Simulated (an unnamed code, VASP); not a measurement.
# Two plane-wave programs on Al9H

```
CELL_PARAMETERS angstrom
2.85432 0.00000 0.00000
-1.42716 9.70333 0.00000
0.00000 0.00000 21.79027
ATOMIC_POSITIONS crystal
Al 0.53245 0.06490 0.18357
Al 0.67097 0.34194 0.22928
Al 0.29867 0.59735 0.23842
Al 0.92638 0.85275 0.24756
Al 0.06397 0.12774 0.29371
Al 0.19959 0.40427 0.34526
Al 0.82885 0.65971 0.35245
Al 0.45264 0.91113 0.36076
Al 0.59252 0.18146 0.40340
H 0.59252 0.18146 0.45756
```

Alike in both runs: task single point; functional PBE; k mesh 9 × 3 × 1; occupations gaussian, width 0.1 eV; no spin polarisation.

|  | VASP | unnamed code |
| --- | --- | --- |
| version | VASP 6.6.1 | unnamed code |
| potentials or method | VASP PAW PBE potentials, release 64 (Al, H) | scalar-relativistic, plane waves, PAW |
| plane-wave cutoff (eV) | 520 | 420 |
| valence electrons in the cell | 28 | 28 |

The unnamed code gave:

| Property | Result |
| --- | --- |
| gap on the k mesh at the Fermi level (eV) | none |
| rms of the force components (eV/Å) | 3.396 |

Task: Which values does VASP return?

Result: gap on the k mesh at the Fermi level (eV): none; rms of the force components (eV/Å): 3.352.

Atom by atom the forces differ by 0.044 eV/Å (rms over components). A gap of «none» marks a metal or a gap that the smearing closes.

Run times:

|  | VASP | unnamed code |
| --- | --- | --- |
| wall time | not given | 9.3 s |
| run on | 1 core | 1 thread |
| processor | Intel Xeon 6975P-C (Granite Rapids) | Intel Xeon 6975P-C (Granite Rapids) |
| launch command | `mpirun -np 1 vasp_std > vasp.out` | `dft run input.yaml --threads 1 --pin off --max-ram 3072MiB --backend cpu --events-out ev --progress --plain --runs-dir out` |

Each time is that of a single run on a shared host, so it is rough. A run may also have computed things that aren't shown. The unnamed code was a development build. These times show the scale of the cost.
